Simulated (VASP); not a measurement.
# Se (P3_121) in VASP: notebook, part 2 of 2

VASP 6.6.1. Earlier steps stand in the parts before.

## Step 4: Single point, LDA

This run uses another cell than the first one, of 26.72 Å³/atom.

File INCAR:

```
SYSTEM = Se
  ALGO = Normal
  EDIFF = 1E-7
  ENCUT = 520
  GGA = CA
  ISIF = 2
  ISMEAR = -1
  LASPH = .TRUE.
  LCHARG = .FALSE.
  LREAL = .FALSE.
  LWAVE = .FALSE.
  NBANDS = 16
  NELM = 100
  PREC = Accurate
  SIGMA = 0.05
```

File KPOINTS:

```
k-points
0
G
  7 7 6
  0 0 0
```

File POSCAR:

```
Se
1.0
    4.3368957613      0.0000000000      0.0000000000
   -2.1684478807      3.7558619029      0.0000000000
    0.0000000000      0.0000000000      4.9203533607
Se
3
Direct
    0.7746000000      0.7746000000      0.0000000000
    0.0000000000      0.2254000000      0.6666666667
    0.2254000000      0.0000000000      0.3333333333
```

Command:

```
$ cat potpaw_LDA.64/Se/POTCAR > POTCAR
$ mpirun -np 1 vasp_std > vasp.out
```

Run time: 14 s. Hardware: 1 thread of Intel Xeon 6975P-C (Granite Rapids), shared host; peak memory 0.18 GiB.

It converged, with:

- Free energy: -12.3292 eV
- Pressure: 0.1 GPa
- Largest force: 0.477 eV/Å
- Band gap on the k mesh: 1.07 eV (least direct gap 1.42 eV)

Forces in eV/Å, atoms in the order of the input:
```
Se  -0.239 -0.413  0.000
Se  -0.239  0.413  0.000
Se   0.477  0.000  0.000
```

Stress tensor (GPa, compression positive):
```
-0.61  0.00  0.00
 0.00 -0.61  0.00
 0.00  0.00  1.55
```

Levels at points of the mesh, in eV from the valence-band top:
```
           k point  band 7  band 8  band 9  band 10  band 11  band 12
(0.00, 0.00, 0.00)   -2.14   -2.14   -0.43     1.82     1.82     2.09
(0.00, 0.00, 0.50)   -1.64   -1.64   -1.17     1.07     1.07     1.20
```

A k mesh can miss the band edges. Expect the measured gap to be larger: semilocal functionals such as LDA lack the derivative discontinuity.

## Step 5: Single point, PBE

This run uses another cell than the first one, of 27.26 Å³/atom.

File INCAR:

```
PREC = Accurate
ENCUT = 520
EDIFF = 1E-7
ISMEAR = 0
SIGMA = 0.013000000000000001
LREAL = False
LASPH = True
NELM = 60
ALGO = Normal
ISIF = 2
LWAVE = False
LCHARG = True
GGA = PE
LELF = True
LVHAR = True
NBANDS = 16
```

File KPOINTS:

```
Automatic mesh
0
Gamma
  7 7 6
```

File POSCAR:

```
Se
1.0
    4.3662000000      0.0000000000      0.0000000000
   -2.1831000000      3.7812401180      0.0000000000
    0.0000000000      0.0000000000      4.9536000000
Se
3
Direct
    0.7746000000      0.7746000000      0.0000000000
    0.0000000000      0.2254000000      0.6666666667
    0.2254000000      0.0000000000      0.3333333333
```

Potentials or basis: VASP PAW PBE potentials, release 64 (Se).

Command:

```
$ cat potpaw_PBE.64/Se/POTCAR > POTCAR
$ mpirun -np 1 vasp_std > vasp.out
```

Wall time 17 s (1 thread of Intel Xeon 6975P-C (Granite Rapids), shared host); peak memory 0.2 GiB.

It converged, with:

```yaml
Free_energy: -10.4700 eV
Pressure: 2.9 GPa
Largest_force: 0.433 eV/Å
Band_gap_on_the_k_mesh: 1.21 eV (least direct gap 1.47 eV)
```

Forces on the atoms (eV/Å):
```
Se  -0.217 -0.375  0.000
Se  -0.217  0.375  0.000
Se   0.433  0.000  0.000
```

Stress tensor (GPa, compression positive):
```
2.30 0.00 0.00
0.00 2.30 0.00
0.00 0.00 4.13
```

Levels at points of the mesh, in eV from the valence-band top:
```
           k point  band 6  band 7  band 8  band 9  band 10  band 11  band 12  band 13
(0.00, 0.00, 0.00)   -3.76   -2.05   -2.05   -0.42     1.88     1.88     2.17     6.17
(0.00, 0.00, 0.50)   -3.39   -1.55   -1.55   -1.13     1.21     1.21     1.28     6.26
```

## Step 6: Single point, PBE

This run uses another cell than the first one, of 27.26 Å³/atom.

File INCAR:

```
ALGO     = Normal         # electronic algorithm
EDIFF    = 1E-6           # SCF threshold, eV
ENCUT    = 520            # plane-wave cutoff, eV
GGA      = PE             # functional
ISIF     = 2              # what is computed and relaxed
ISMEAR   = 0              # smearing method
LASPH    = True           # aspherical terms in the spheres
LCHARG   = False          # write CHGCAR
LREAL    = False          # projectors in reciprocal space
LWAVE    = False          # write WAVECAR
NBANDS   = 16             # bands
NELM     = 100            # most SCF steps
PREC     = Accurate       # precision mode
SIGMA    = 0.014          # smearing width, eV
```

File KPOINTS:

```
k-points
0
Gamma
  7 7 6
```

POSCAR is that of step 5.

Potentials or basis: VASP PAW PBE potentials, release 64 (Se).

Command:

```
$ cat potpaw_PBE.64/Se/POTCAR > POTCAR
$ mpirun -np 1 vasp_std > vasp.out
```

OUTCAR:

```text
EDIFF = 1E-6
   ENCUT = 520
   GGA = PE
   ISIF = 2
   ISMEAR = 0
   LASPH = True
   LREAL = False
   NELM = 100
   PREC = Accurate

 ion  position               nearest neighbor table
   1  0.775  0.775  0.000-   2 2.37   3 2.37
   2  0.000  0.225  0.667-   1 2.37   3 2.37
   3  0.225  0.000  0.333-   1 2.37   2 2.37

  LATTYP: Found a hexagonal cell.
 ALAT       =     4.3662000000
 C/A-ratio  =     1.1345334616

  Lattice vectors:

 A1 = (   4.3662000000,   0.0000000000,   0.0000000000)
 A2 = (  -2.1831000000,   3.7812401180,   0.0000000000)
 A3 = (   0.0000000000,   0.0000000000,   4.9536000000)

Analysis of symmetry for initial positions (statically):
=====================================================================
 Subroutine PRICEL returns:
 Original cell was already a primitive cell.

 Routine SETGRP: Setting up the symmetry group for a
 hexagonal supercell.

 Subroutine GETGRP returns: Found  6 space group operations
 (whereof  2 operations were pure point group operations)
 out of a pool of 24 trial point group operations.

The static configuration has the point symmetry C_2 .
 The point group associated with its full space group is D_3 .

Analysis of symmetry for dynamics (positions and initial velocities):
=====================================================================
 Subroutine PRICEL returns:
 Original cell was already a primitive cell.

 Routine SETGRP: Setting up the symmetry group for a
 hexagonal supercell.

 Subroutine GETGRP returns: Found  6 space group operations
 (whereof  2 operations were pure point group operations)
 out of a pool of 24 trial point group operations.

The dynamic configuration has the point symmetry C_2 .
 The point group associated with its full space group is D_3 .

 Subroutine INISYM returns: Found  6 space group operations
 (whereof  2 operations are pure point group operations),
 and found     1 'primitive' translations

----------------------------------------------------------------------------------------

                                     Primitive cell

  volume of cell :      81.7822

  direct lattice vectors                    reciprocal lattice vectors
     4.366200000  0.000000000  0.000000000     0.229032110  0.132231751  0.000000000
    -2.183100000  3.781240118  0.000000000     0.000000000  0.264463501  0.000000000
     0.000000000  0.000000000  4.953600000     0.000000000  0.000000000  0.201873385

  length of vectors
     4.366200000  4.366200000  4.953600000     0.264463501  0.264463501  0.201873385

  position of ions in fractional coordinates (direct lattice)
     0.774600000  0.774600000  0.000000000
     0.000000000  0.225400000  0.666666667
     0.225400000  0.000000000  0.333333333

  ion indices of the primitive-cell ions
   primitive index   ion index
                 1           1
                 2           2
                 3           3

----------------------------------------------------------------------------------------

 KPOINTS: k-points

Automatic generation of k-mesh.
 Grid dimensions read from file:
 generate k-points for:    7    7    6

 Generating k-lattice:

  Cartesian coordinates                     Fractional coordinates (reciprocal lattice)
     0.032718873  0.018890250  0.000000000     0.142857143  0.000000000  0.000000000
     0.000000000  0.037780500  0.000000000     0.000000000  0.142857143  0.000000000
     0.000000000  0.000000000  0.033645564     0.000000000  0.000000000  0.166666667

  Length of vectors
     0.037780500  0.037780500  0.033645564

  Shift w.r.t. Gamma in fractional coordinates (k-lattice)
     0.000000000  0.000000000  0.000000000

 Subroutine IBZKPT returns following result:
 ===========================================

 Found     40 irreducible k-points:

 Following reciprocal coordinates:
            Coordinates               Weight
  0.000000  0.000000  0.000000      1.000000
  0.142857  0.000000  0.000000      6.000000
  0.285714 -0.000000  0.000000      6.000000
  0.428571  0.000000  0.000000      6.000000
  0.142857  0.142857  0.000000      6.000000
  0.285714  0.142857  0.000000     12.000000
[... 16 lines left out ...]
  0.000000  0.142857  0.333333      6.000000
  0.285714 -0.000000  0.333333      6.000000
 [... further k-points ...]
   k-points           NKPTS =     40   k-points in BZ     NKDIM =     40   number of bands    NBANDS=     16
   number of dos      NEDOS =    301   number of ions     NIONS =      3
   total plane-waves  NPLWV =  40960
   dimension x,y,z NGX =    32 NGY =   32 NGZ =   40
   dimension x,y,z NGXF=    64 NGYF=   64 NGZF=   80
   ions per type =               3
   NGX,Y,Z   is equivalent  to a cutoff of  12.18, 12.18, 13.42 a.u.
   NGXF,Y,Z  is equivalent  to a cutoff of  24.37, 24.37, 26.85 a.u.
 SYSTEM =  unknown system
   PREC   = accura    normal or accurate (medium, high low for compatibility)
   ISTART =      0    job   : 0-new  1-cont  2-samecut
   ICHARG =      2    charge: 1-file 2-atom 10-const
   ISPIN  =      1    spin polarized calculation?
   LNONCOLLINEAR =      F non collinear calculations
   LSORBIT =      F    spin-orbit coupling
   LASPH  =      T    aspherical Exc in radial PAW
   ENCUT  =  520.0 eV  38.22 Ry    6.18 a.u.   8.12  8.12  9.21*2*pi/ulx,y,z
   NELM   =    100;   NELMIN=  2; NELMDL= -5     # of ELM steps
   EDIFF  = 0.1E-05   stopping-criterion for ELM
   LREAL  =      F    real-space projection
   EDIFFG = 0.1E-04   stopping-criterion for IOM
   NSW    =      0    number of steps for IOM
   IBRION =     -1    ionic relax: 0-MD 1-quasi-New 2-CG
   NFREE  =      0    steps in history (QN), initial steepest desc. (CG)
   ISIF   =      2    stress and relaxation
   ISYM   =      2    0-nonsym 1-usesym 2-fastsym
   POTIM  = 0.5000    time-step for ionic-motion
   TEBEG  =    0.0;   TEEND  =   0.0 temperature during run
   PSTRESS=    0.0 pullay stress
   NELECT =      18.0000    total number of electrons
   NUPDOWN=      -1.0000    fix difference up-down
   EMIN   =  10.00;   EMAX   =-10.00  energy-range for DOS
   EFERMI =   0.00;   METHOD = LEGACY
   ISMEAR =     0;   SIGMA  =   0.01  broadening in eV -4-tet -1-fermi 0-gaus
   EFERMI_NEDOS =   21; number of points for ismear=-14 and -15
   IALGO  =     38    algorithm
   IMIX   =      4    mixing-type and parameters
     AMIX     =   0.40;   BMIX     =  1.00
     AMIX_MAG =   1.60;   BMIX_MAG =  1.00
  volume/ion in A,a.u.               =      27.26       183.96
  Fermi-wavevector in a.u.,A,eV,Ry     =   0.988430  1.867862 13.292817  0.976995
  Thomas-Fermi vector in A             =   2.119956
   LORBIT       =      0    0 simple, 1 ext, 2 COOP (PROOUT), +10 PAW based schemes
   GGA     = PE    functional components
   LHFCALC =     F    Hartree Fock is set to
   AEXX    =    0.0000 exact exchange contribution
   IVDW    =     0    specifies the selected vdW correction
   LEPSILON=     F    determine dielectric tensor
   LRPA    =     F    only Hartree local field effects (RPA)
 non-spin polarized calculation
 Gauss-broadening in eV      SIGMA  =   0.01
  energy-cutoff  :      520.00
  volume of cell :       81.78
 maximum number of plane-waves:      2214
   NGX = 17   NGY = 17   NGZ = 19

 number of electron      18.0000001 magnetization

 Free energy of the ion-electron system (eV)
  ---------------------------------------------------
  ext. energy  EPLUGINS =         0.00000000
  ---------------------------------------------------
  free energy    TOTEN  =       -10.46996577 eV

  energy without entropy =      -10.46996577  energy(sigma->0) =      -10.46996577

 E-fermi :   2.7959     XC(G=0):  -8.8425

 val. band max:        2.6765491719   @ k =   0.4286   0.1429   0.5000
 cond. band min:       3.8914034215   @ k =   0.0000   0.0000   0.5000
 fundamental gap:      1.2148542496
 Fermi energy:         2.7958845565

 k-point     1 :       0.0000    0.0000    0.0000
  band No.  band energies     occupation
      1     -13.1746      2.00000
      2      -9.0519      2.00000
      3      -9.0519      2.00000
      4      -1.1591      2.00000
      5      -1.1591      2.00000
      6      -1.0823      2.00000
[... 8 lines left out ...]
     15       9.1616      0.00000
     16      11.0592      0.00000
[... 420 lines left out ...]
  band No.  band energies     occupation
      1     -12.4069      2.00000
      2     -11.0128      2.00000
      3      -7.7166      2.00000
      4      -2.4874      2.00000
      5      -1.7593      2.00000
      6      -0.9106      2.00000
[... 8 lines left out ...]
     15      10.3151      0.00000
     16      10.9498      0.00000

 [... further k-points ...]

------------------------ aborting loop because EDIFF is reached ----------------------------------------

  FORCE on cell =-STRESS in cart. coord.  units (eV):
  Direction    XX          YY          ZZ          XY          YZ          ZX
  --------------------------------------------------------------------------------------
  -------------------------------------------------------------------------------------
  Total        1.1730462      1.1730462      2.1102848      0.0000000      0.0000000     -0.0000000
  in kB       22.9808923     22.9808923     41.3421281      0.0000000      0.0000000     -0.0000000
  external PRESSURE =      29.1013042 kB  Pullay stress =       0.0000000 kB

 VOLUME and BASIS-vectors are now :
 -----------------------------------------------------------------------------
  energy-cutoff  :      520.00
  volume of cell :       81.78
      direct lattice vectors                 reciprocal lattice vectors
     4.366200000  0.000000000  0.000000000     0.229032110  0.132231751  0.000000000
    -2.183100000  3.781240118  0.000000000     0.000000000  0.264463501  0.000000000
     0.000000000  0.000000000  4.953600000     0.000000000  0.000000000  0.201873385

 POSITION                                       TOTAL-FORCE (eV/Angst)
 -----------------------------------------------------------------------------------
      1.69103      2.92895      0.00000        -0.216970     -0.375804     -0.000000
     -0.49207      0.85229      3.30240        -0.216970      0.375804     -0.000000
      0.98414      0.00000      1.65120         0.433941      0.000000      0.000000
 -----------------------------------------------------------------------------------
    total drift:                                0.000000      0.000000      0.000000

  FREE ENERGIE OF THE ION-ELECTRON SYSTEM (eV)
  ---------------------------------------------------
  free  energy   TOTEN  =       -10.4699657724 eV

  energy  without entropy=      -10.4699657724  energy(sigma->0) =      -10.46996577
```

Wall time 14 s (1 thread of Intel Xeon 6975P-C (Granite Rapids), shared host); peak memory 0.2 GiB.

Results:

```yaml
Free_energy: -10.4700 eV
Pressure: 2.9 GPa
Largest_force: 0.434 eV/Å
Band_gap_on_the_k_mesh: 1.21 eV (least direct gap 1.47 eV)
```

Forces on the atoms (eV/Å):
```
Se  -0.217 -0.376  0.000
Se  -0.217  0.376  0.000
Se   0.434  0.000  0.000
```

A k mesh can miss the band edges. Expect the measured gap to be larger: semilocal functionals such as PBE lack the derivative discontinuity.

## Step 7: The runs side by side

| level | potentials or basis | cell | smearing | gap on the mesh (eV) | pressure (GPa) | largest force (eV/Å) |
| --- | --- | --- | --- | --- | --- | --- |
| LDA | VASP PAW LDA potentials, release 64 (Se) | a = 4.277, b = 4.277, c = 4.852 Å, angles 90.0, 90.0, 120.0°, 3 atoms | fermi-dirac 0.05 eV | 1.03 | 2.9 | 0.95 |
| LDA | VASP PAW LDA potentials, release 64 (Se) | a = 4.307, b = 4.307, c = 4.887 Å, angles 90.0, 90.0, 120.0°, 3 atoms | fermi-dirac 0.05 eV | 1.05 | 1.4 | 0.71 |
| LDA | VASP PAW LDA potentials, release 64 (Se) | a = 4.337, b = 4.337, c = 4.920 Å, angles 90.0, 90.0, 120.0°, 3 atoms | fermi-dirac 0.05 eV | 1.07 | 0.1 | 0.48 |
| PBE | VASP PAW PBE potentials, release 64 (Se) | a = 4.366, b = 4.366, c = 4.954 Å, angles 90.0, 90.0, 120.0°, 3 atoms | gaussian 0.013 eV | 1.21 | 2.9 | 0.43 |
| PBE | VASP PAW PBE potentials, release 64 (Se) | a = 4.366, b = 4.366, c = 4.954 Å, angles 90.0, 90.0, 120.0°, 3 atoms | gaussian 0.014 eV | 1.21 | 2.9 | 0.43 |

Alike in all rows: task single point; no spin polarisation; k mesh 7 × 7 × 6; cutoff (eV) 520.

Absolute energies hang on the potentials; compare differences alone.
